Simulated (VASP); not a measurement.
A run of VASP 6.6.1 is set up as follows.

Contents of POSCAR:

```
Sr
1.0
    1.8354570000      3.1791020000      0.0000000000
   -1.8354570000      3.1791020000      0.0000000000
    0.0000000000      0.0000000000     11.8876740000
Sr
4
Direct
    0.0000000000      0.0000000000      0.0000000000
    0.0000000000      0.0000000000      0.5000000000
    0.3333300000      0.3333400000      0.7500000000
    0.6666600000      0.6666700000      0.2500000000
```

File INCAR.step1:

```
PREC = Accurate
ENCUT = 520
ISMEAR = -1
SIGMA = 0.1
LREAL = F
LASPH = T
NELM = 80
NBANDS = 28
GGA = PE
ALGO = Normal
EDIFF = 1E-4
LWAVE = T
LCHARG = F
```

The input INCAR.step2:

```
PREC = Accurate
ENCUT = 520
EDIFF = 1E-7
ISMEAR = -1
SIGMA = 0.1
LREAL = F
LASPH = T
NELM = 80
ALGO = Normal
ISIF = 2
LWAVE = F
LCHARG = T
METAGGA = R2SCAN
LMIXTAU = T
LELF = T
LVHAR = T
NBANDS = 28
ISTART = 1
```

File KPOINTS:

```
regular mesh
0
Gamma
  11 11 3
```

Potentials or basis: VASP PAW PBE potentials, release 64 (Sr_sv).

The run is started by

```console
$ cat potpaw_PBE.64/Sr_sv/POTCAR > POTCAR
$ cp INCAR.step1 INCAR
$ mpirun -np 1 vasp_std > vasp.out
$ cp INCAR.step2 INCAR
$ mpirun -np 1 vasp_std > vasp.out
```

Problem. Predict the band gap on the k mesh.

Solution. Zero (filled and empty bands touch).

Problem. What does it give for the pressure?

Solution. 11.8 GPa.

Stress tensor (GPa, compression positive):
```
11.58  0.00  0.00
 0.00 11.58  0.00
 0.00  0.00 12.36
```

Caveat: the cell stands under pressure; the PAW data sets were made with another functional, which shifts forces and pressure a little.

The r2SCAN single point behind this (4 atoms in its input) took 21 min on one MPI rank of Intel Xeon 8259CL. The host was shared with other jobs, which can slow a run.
